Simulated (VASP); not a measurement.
# La3Ag (Pm-3m) in VASP: further runs

The runs below take La3Ag through relaxation of cell and atoms, with LDA.

Everything below comes from runs of VASP 6.6.1. Logs are shortened: lines on timing, memory, paths and dates and some standing lists are left out, and cuts for length are marked.

## (1) The cell of the first run

Symmetry: Pm-3m, No. 221, cubic system. Conventional cell: a = 5.020 Å, b = 5.020 Å, c = 5.020 Å, α = 90.00°, β = 90.00°, γ = 90.00°. Ag (site symmetry m-3m) has 12 La at 3.55 Å within 4.7 Å. La (site symmetry 4/mmm) has 4 Ag at 3.55 Å and 8 La at 3.55 Å within 4.7 Å.

## (2) Relaxation of cell and atoms, LDA

The input, INCAR:

```
SYSTEM = La3Ag
PREC = Accurate ; ENCUT = 500
EDIFF = 1E-7 ; ISMEAR = 0
SIGMA = 0.05 ; LREAL = .FALSE.
LASPH = .TRUE. ; NELM = 200
ALGO = Normal ; ISIF = 3
LWAVE = .FALSE. ; LCHARG = .FALSE.
IBRION = 2 ; NSW = 80
EDIFFG = -0.02 ; GGA_COMPAT = .FALSE.
NELMIN = 4 ; LMAXMIX = 6
```

The input, KPOINTS:

```
regular mesh
0
G
  5 5 5
  0 0 0
```

The input, POSCAR:

```
La3Ag
1.0
    5.0200000000      0.0000000000      0.0000000000
    0.0000000000      5.0200000000      0.0000000000
    0.0000000000      0.0000000000      5.0200000000
Ag La
1 3
Direct
    0.0000000000      0.0000000000      0.0000000000
    0.0000000000      0.5000000000      0.5000000000
    0.5000000000      0.0000000000      0.5000000000
    0.5000000000      0.5000000000      0.0000000000
```

Potentials or basis: VASP PAW LDA potentials, release 64 (Ag, La).

Launch:

```console
$ cat potpaw_LDA.64/Ag/POTCAR potpaw_LDA.64/La/POTCAR > POTCAR
$ mpirun -np 1 vasp_std > vasp.out
```

OUTCAR:

```text
SYSTEM = La3Ag
   PREC = Accurate
   ENCUT = 500
   EDIFF = 1E-7
   ISMEAR = 0
   LREAL = .FALSE.
   LASPH = .TRUE.
   NELM = 200
   ISIF = 3
   IBRION = 2
   NSW = 80
   EDIFFG = -0.02
   NELMIN = 4

 ion  position               nearest neighbor table
   1  0.000  0.000  0.000-   2 3.55   3 3.55   4 3.55   2 3.55   3 3.55   2 3.55   4 3.55   2 3.55
                             3 3.55   4 3.55   3 3.55   4 3.55
   2  0.000  0.500  0.500-   1 3.55   3 3.55   4 3.55   1 3.55   4 3.55   1 3.55   3 3.55   1 3.55
                             3 3.55   4 3.55   4 3.55   3 3.55
   3  0.500  0.000  0.500-   1 3.55   2 3.55   4 3.55   1 3.55   4 3.55   2 3.55   4 3.55   4 3.55
                             1 3.55   2 3.55   1 3.55   2 3.55
   4  0.500  0.500  0.000-   1 3.55   2 3.55   3 3.55   2 3.55   3 3.55   1 3.55   3 3.55   3 3.55
                             1 3.55   2 3.55   2 3.55   1 3.55

  LATTYP: Found a simple cubic cell.
 ALAT       =     5.0200000000

  Lattice vectors:

 A1 = (   5.0200000000,   0.0000000000,   0.0000000000)
 A2 = (   0.0000000000,   5.0200000000,   0.0000000000)
 A3 = (   0.0000000000,   0.0000000000,   5.0200000000)

Analysis of symmetry for initial positions (statically):
=====================================================================
 Subroutine PRICEL returns:
 Original cell was already a primitive cell.

 Routine SETGRP: Setting up the symmetry group for a
 simple cubic supercell.

 Subroutine GETGRP returns: Found 48 space group operations
 (whereof 48 operations were pure point group operations)
 out of a pool of 48 trial point group operations.

The static configuration has the point symmetry O_h .

Analysis of symmetry for dynamics (positions and initial velocities):
=====================================================================
 Subroutine PRICEL returns:
 Original cell was already a primitive cell.

 Routine SETGRP: Setting up the symmetry group for a
 simple cubic supercell.

 Subroutine GETGRP returns: Found 48 space group operations
 (whereof 48 operations were pure point group operations)
 out of a pool of 48 trial point group operations.

The dynamic configuration has the point symmetry O_h .

 Subroutine INISYM returns: Found 48 space group operations
 (whereof 48 operations are pure point group operations),
 and found     1 'primitive' translations

----------------------------------------------------------------------------------------

                                     Primitive cell

  volume of cell :     126.5060

  direct lattice vectors                    reciprocal lattice vectors
     5.020000000  0.000000000  0.000000000     0.199203187  0.000000000  0.000000000
[... 69 lines left out ...]
   ISPIN  =      1    spin polarized calculation?
   LNONCOLLINEAR =      F non collinear calculations
   LSORBIT =      F    spin-orbit coupling
   LASPH  =      T    aspherical Exc in radial PAW
   ENCUT  =  500.0 eV  36.75 Ry    6.06 a.u.   9.15  9.15  9.15*2*pi/ulx,y,z
   NELM   =    200;   NELMIN=  4; NELMDL= -5     # of ELM steps
   EDIFF  = 0.1E-06   stopping-criterion for ELM
   LREAL  =      F    real-space projection
   EDIFFG = -.2E-01   stopping-criterion for IOM
   NSW    =     80    number of steps for IOM
   IBRION =      2    ionic relax: 0-MD 1-quasi-New 2-CG
   NFREE  =      1    steps in history (QN), initial steepest desc. (CG)
   ISIF   =      3    stress and relaxation
   ISYM   =      2    0-nonsym 1-usesym 2-fastsym
   POTIM  = 0.5000    time-step for ionic-motion
   TEBEG  =    0.0;   TEEND  =   0.0 temperature during run
   PSTRESS=    0.0 pullay stress
   NELECT =      44.0000    total number of electrons
   NUPDOWN=      -1.0000    fix difference up-down
   EMIN   =  10.00;   EMAX   =-10.00  energy-range for DOS
   EFERMI =   0.00;   METHOD = LEGACY
   ISMEAR =     0;   SIGMA  =   0.05  broadening in eV -4-tet -1-fermi 0-gaus
   EFERMI_NEDOS =   21; number of points for ismear=-14 and -15
   IALGO  =     38    algorithm
   IMIX   =      4    mixing-type and parameters
     AMIX     =   0.40;   BMIX     =  1.00
     AMIX_MAG =   1.60;   BMIX_MAG =  1.00
  volume/ion in A,a.u.               =      31.63       213.43
  Fermi-wavevector in a.u.,A,eV,Ry     =   1.151300  2.175642 18.034423  1.325493
  Thomas-Fermi vector in A             =   2.287959
   LORBIT       =      0    0 simple, 1 ext, 2 COOP (PROOUT), +10 PAW based schemes
   GGA     = CA    functional components
   LHFCALC =     F    Hartree Fock is set to
   AEXX    =    0.0000 exact exchange contribution
   IVDW    =     0    specifies the selected vdW correction
   LEPSILON=     F    determine dielectric tensor
   LRPA    =     F    only Hartree local field effects (RPA)
 conjugate gradient relaxation of ions
 non-spin polarized calculation
 Gauss-broadening in eV      SIGMA  =   0.05
  energy-cutoff  :      500.00
  volume of cell :      126.51
 maximum number of plane-waves:      3229
 NGX is ok and might be reduce to    40

--------------------------------------- Ionic step        1  -------------------------------------------

 number of electron      43.9999996 magnetization

 Free energy of the ion-electron system (eV)
  ---------------------------------------------------
  ext. energy  EPLUGINS =         0.00000000
  ---------------------------------------------------
  free energy    TOTEN  =       -20.32453125 eV

  energy without entropy =      -20.31871936  energy(sigma->0) =      -20.32162531

------------------------ aborting loop because EDIFF is reached ----------------------------------------

  FORCE on cell =-STRESS in cart. coord.  units (eV):
  Direction    XX          YY          ZZ          XY          YZ          ZX
  --------------------------------------------------------------------------------------
  -------------------------------------------------------------------------------------
  Total       -3.6097012     -3.6097012     -3.6097012      0.0000000     -0.0000000      0.0000000
  in kB      -45.7162588    -45.7162588    -45.7162588      0.0000000     -0.0000000      0.0000000
  external PRESSURE =     -45.7162588 kB  Pullay stress =       0.0000000 kB
[... 63 lines left out ...]
--------------------------------------- Ionic step        3  -------------------------------------------

 number of electron      43.9999994 magnetization

 Free energy of the ion-electron system (eV)
  ---------------------------------------------------
  ext. energy  EPLUGINS =         0.00000000
  ---------------------------------------------------
  free energy    TOTEN  =       -20.55840783 eV

  energy without entropy =      -20.55417380  energy(sigma->0) =      -20.55629081

 E-fermi :   9.0087     XC(G=0): -10.7657

 val. band max:        8.9925890540   @ k =   0.2000   0.2000   0.0000
 cond. band min:       9.1642328551   @ k =   0.2000   0.0000   0.0000
 fundamental gap:      0.1716438011
 Fermi energy:         9.0087369915

 k-point     1 :       0.0000    0.0000    0.0000
  band No.  band energies     occupation
      1     -23.5957      2.00000
      2     -23.0324      2.00000
      3     -23.0324      2.00000
      4      -8.1145      2.00000
      5      -8.1145      2.00000
      6      -8.1145      2.00000
[... 310 lines left out ...]
  FREE ENERGIE OF THE ION-ELECTRON SYSTEM (eV)
  ---------------------------------------------------
  free  energy   TOTEN  =       -20.5584078306 eV

  energy  without entropy=      -20.5541737952  energy(sigma->0) =      -20.55629081

 reached required accuracy - stopping structural energy minimisation
```

OSZICAR:

```text
N       E                     dE             d eps       ncg     rms          rms(c)
DAV:   1     0.500711039074E+03    0.50071E+03   -0.15749E+04   520   0.242E+03
DAV:   2     0.845571176743E+02   -0.41615E+03   -0.41083E+03   816   0.403E+02
DAV:   3    -0.248757266298E+01   -0.87045E+02   -0.85900E+02   864   0.224E+02
[... 31 lines left out ...]
DAV:   5    -0.205583888690E+02   -0.84344E-05   -0.27308E-04   998   0.118E-01    0.440E-02
DAV:   6    -0.205584071474E+02   -0.18278E-04   -0.10768E-04   864   0.581E-02    0.148E-02
DAV:   7    -0.205584081552E+02   -0.10078E-05   -0.27211E-05   990   0.427E-02    0.299E-03
DAV:   8    -0.205584079014E+02    0.25380E-06   -0.26664E-06   838   0.149E-02    0.292E-03
DAV:   9    -0.205584078306E+02    0.70841E-07   -0.77217E-07   614   0.882E-03
   3 F= -.20558408E+02 E0= -.20556291E+02  d E =-.233877E+00
```

CONTCAR:

```text
La3Ag
   1.00000000000000
     4.8168087450521861   -0.0000000000000000    0.0000000000000000
     0.0000000000000000    4.8168087450521861   -0.0000000000000000
     0.0000000000000000   -0.0000000000000000    4.8168087450521861
  Ag              La
     1     3
Direct
     0.0000000000000000    0.0000000000000000    0.0000000000000000
     0.0000000000000000    0.5000000000000000    0.5000000000000000
     0.5000000000000000    0.0000000000000000    0.5000000000000000
     0.5000000000000000    0.5000000000000000    0.0000000000000000

  0.00000000E+00  0.00000000E+00  0.00000000E+00
  0.00000000E+00  0.00000000E+00  0.00000000E+00
  0.00000000E+00  0.00000000E+00  0.00000000E+00
  0.00000000E+00  0.00000000E+00  0.00000000E+00
```

It took 2 min on 1 thread of Intel Xeon (Emerald Rapids), shared host; peak memory 0.22 GiB.

What came out:

| Quantity | Value |
| --- | --- |
| Free energy | -20.5584 eV |
| Relaxed volume | 27.94 Å³/atom |
| Relaxed cell | a = 4.817 Å, b = 4.817 Å, c = 4.817 Å, α = 90.00°, β = 90.00°, γ = 90.00° |
| Space group after relaxing (to 0.1 Å) | Pm-3m (No. 221) |
| Energy gained by relaxing | 58.5 meV/atom |
| Ionic steps | 3 |
| Pressure after relaxing | 0.0 GPa |
| Band gap on the k mesh | zero (bands 22 and 23 overlap by 1.02 eV) |

The path:
```
step  energy change (eV)  largest force (eV/Å)  pressure (GPa)  volume (Å³)
   1              0.0000                0.0000           -4.57       126.51
   2             -0.2323                0.0000            0.48       110.69
   3             -0.2339                0.0000            0.01       111.76
```

Final structure:
```cif
data_structure
_symmetry_space_group_name_H-M 'P 1'
_symmetry_Int_Tables_number 1
_cell_length_a 4.8168
_cell_length_b 4.8168
_cell_length_c 4.8168
_cell_angle_alpha 90.000
_cell_angle_beta 90.000
_cell_angle_gamma 90.000
_cell_volume 111.76
loop_
_atom_site_label
_atom_site_type_symbol
_atom_site_fract_x
_atom_site_fract_y
_atom_site_fract_z
_atom_site_occupancy
Ag1 Ag 0.00000 0.00000 0.00000 1
La1 La 0.00000 0.50000 0.50000 1
La2 La 0.50000 0.00000 0.50000 1
La3 La 0.50000 0.50000 0.00000 1
```

Levels at points of the mesh, in eV from the Fermi level:
```tsv
k point	band 20	band 21	band 22	band 23	band 24	band 25
(0.00, 0.00, 0.00)	-0.68	-0.68	-0.68	-0.18	-0.18	1.48
```

Caveat: spin-orbit coupling is left out, which moves the levels of the heavy elements.

## (3) Relaxation of cell and atoms, LDA

This run uses another cell than the first one, of 41.14 Å³/atom.

The input, INCAR:

```
SYSTEM = La3Ag
PREC = Accurate ; ENCUT = 500
EDIFF = 1E-7 ; ISMEAR = 0
SIGMA = 0.05 ; LREAL = .False.
LASPH = .True. ; NELM = 200
ALGO = Normal ; ISIF = 3
LWAVE = .False. ; LCHARG = .False.
GGA = CA ; IBRION = 2
NSW = 80 ; EDIFFG = -0.02
GGA_COMPAT = .False. ; NELMIN = 4
LMAXMIX = 6
```

The input, KPOINTS:

```
regular mesh
0
Gamma
  4 4 4
  0 0 0
```

The input, POSCAR:

```
La3Ag
1.0
    5.4800000000      0.0000000000      0.0000000000
    0.0000000000      5.4800000000      0.0000000000
    0.0000000000      0.0000000000      5.4800000000
Ag La
1 3
Direct
    0.0000000000      0.0000000000      0.0000000000
    0.5000000000      0.0000000000      0.0000000000
    0.0000000000      0.0000000000      0.5000000000
    0.0000000000      0.5000000000      0.0000000000
```

Potentials or basis: VASP PAW LDA potentials, release 64 (Ag, La).

Launch:

```console
$ cat potpaw_LDA.64/Ag/POTCAR potpaw_LDA.64/La/POTCAR > POTCAR
$ mpirun -np 1 vasp_std > vasp.out
```

OUTCAR:

```text
SYSTEM = La3Ag
   PREC = Accurate
   ENCUT = 500
   EDIFF = 1E-7
   ISMEAR = 0
   LREAL = .False.
   LASPH = .True.
   NELM = 200
   ISIF = 3
   GGA = CA
   IBRION = 2
   NSW = 80
   EDIFFG = -0.02
   NELMIN = 4

 ion  position               nearest neighbor table
   1  0.000  0.000  0.000-   2 2.74   3 2.74   4 2.74   3 2.74   4 2.74   2 2.74
   2  0.500  0.000  0.000-   1 2.74   1 2.74
   3  0.000  0.000  0.500-   1 2.74   1 2.74
   4  0.000  0.500  0.000-   1 2.74   1 2.74

  LATTYP: Found a simple cubic cell.
 ALAT       =     5.4800000000

  Lattice vectors:

 A1 = (   5.4800000000,   0.0000000000,   0.0000000000)
 A2 = (   0.0000000000,   5.4800000000,   0.0000000000)
 A3 = (   0.0000000000,   0.0000000000,   5.4800000000)

Analysis of symmetry for initial positions (statically):
=====================================================================
 Subroutine PRICEL returns:
 Original cell was already a primitive cell.

 Routine SETGRP: Setting up the symmetry group for a
 simple cubic supercell.

 Subroutine GETGRP returns: Found 48 space group operations
 (whereof 48 operations were pure point group operations)
 out of a pool of 48 trial point group operations.

The static configuration has the point symmetry O_h .

Analysis of symmetry for dynamics (positions and initial velocities):
=====================================================================
 Subroutine PRICEL returns:
[... 133 lines left out ...]
  volume of cell :      164.57
 maximum number of plane-waves:      4224
 NGX is ok and might be reduce to    40

--------------------------------------- Ionic step        1  -------------------------------------------

 number of electron      44.0000022 magnetization

 Free energy of the ion-electron system (eV)
  ---------------------------------------------------
  ext. energy  EPLUGINS =         0.00000000
  ---------------------------------------------------
  free energy    TOTEN  =       -16.82538753 eV

  energy without entropy =      -16.82168618  energy(sigma->0) =      -16.82353686

 E-fermi :   5.6030     XC(G=0):  -8.7820

 val. band max:        5.5676145224   @ k =   0.5000   0.5000   0.0000
 cond. band min:       5.7053985072   @ k =   0.5000   0.2500   0.2500
 fundamental gap:      0.1377839848
 Fermi energy:         5.6030119027

 k-point     1 :       0.0000    0.0000    0.0000
  band No.  band energies     occupation
      1     -27.4918      2.00000
      2     -27.3555      2.00000
      3     -27.3555      2.00000
      4     -11.6328      2.00000
      5     -11.6328      2.00000
      6     -11.6328      2.00000
[... 354 lines left out ...]
--------------------------------------- Ionic step        3  -------------------------------------------

 number of electron      44.0000004 magnetization

 Free energy of the ion-electron system (eV)
  ---------------------------------------------------
  ext. energy  EPLUGINS =         0.00000000
  ---------------------------------------------------
  free energy    TOTEN  =       -17.37345337 eV

  energy without entropy =      -17.36737694  energy(sigma->0) =      -17.37041516

 E-fermi :   4.3921     XC(G=0):  -8.1816

 val. band max:        4.3911765387   @ k =   0.5000   0.5000   0.0000
 cond. band min:       4.4419858043   @ k =   0.5000   0.2500   0.2500
 fundamental gap:      0.0508092656
 Fermi energy:         4.3920796272

 k-point     1 :       0.0000    0.0000    0.0000
  band No.  band energies     occupation
      1     -28.9781      2.00000
      2     -28.9100      2.00000
      3     -28.9100      2.00000
      4     -12.8913      2.00000
      5     -12.8913      2.00000
      6     -12.8913      2.00000
[... 310 lines left out ...]
  FREE ENERGIE OF THE ION-ELECTRON SYSTEM (eV)
  ---------------------------------------------------
  free  energy   TOTEN  =       -17.3734533669 eV

  energy  without entropy=      -17.3673769449  energy(sigma->0) =      -17.37041516

 reached required accuracy - stopping structural energy minimisation
```

It took 4.5 min on 1 thread of Intel Xeon 8481C, shared host; peak memory 0.23 GiB.

Results:

* Free energy: -17.3735 eV
* Relaxed volume: 48.39 Å³/atom
* Relaxed cell: a = 5.784 Å, b = 5.784 Å, c = 5.784 Å, α = 90.00°, β = 90.00°, γ = 90.00°
* Space group after relaxing (to 0.1 Å): Pm-3m (No. 221)
* Energy gained by relaxing: 137.0 meV/atom
* Ionic steps: 3
* Pressure after relaxing: 0.0 GPa
* Band gap on the k mesh: zero (bands 22 and 23 overlap by 0.35 eV)

Step by step:
```csv
step,energy change (eV),largest force (eV/Å),pressure (GPa),volume (Å³)
1,0.0000,0.0000,6.90,164.57
2,-0.4251,0.0000,-2.18,210.45
3,-0.5481,0.0000,0.01,193.54
```

Final structure:
```
Ag La
1.0
     5.78441    0.00000    0.00000
     0.00000    5.78441    0.00000
     0.00000    0.00000    5.78441
Ag La
1 3
Direct
  0.00000 0.00000 0.00000
  0.50000 0.00000 0.00000
  0.00000 0.00000 0.50000
  0.00000 0.50000 0.00000
```

Caveat: the volume moved by over 15 % at a fixed basis, so the end points are rough; spin-orbit coupling is left out, which moves the levels of the heavy elements.

The gap in the log of VASP goes by the Fermi energy; the results here count the filled bands.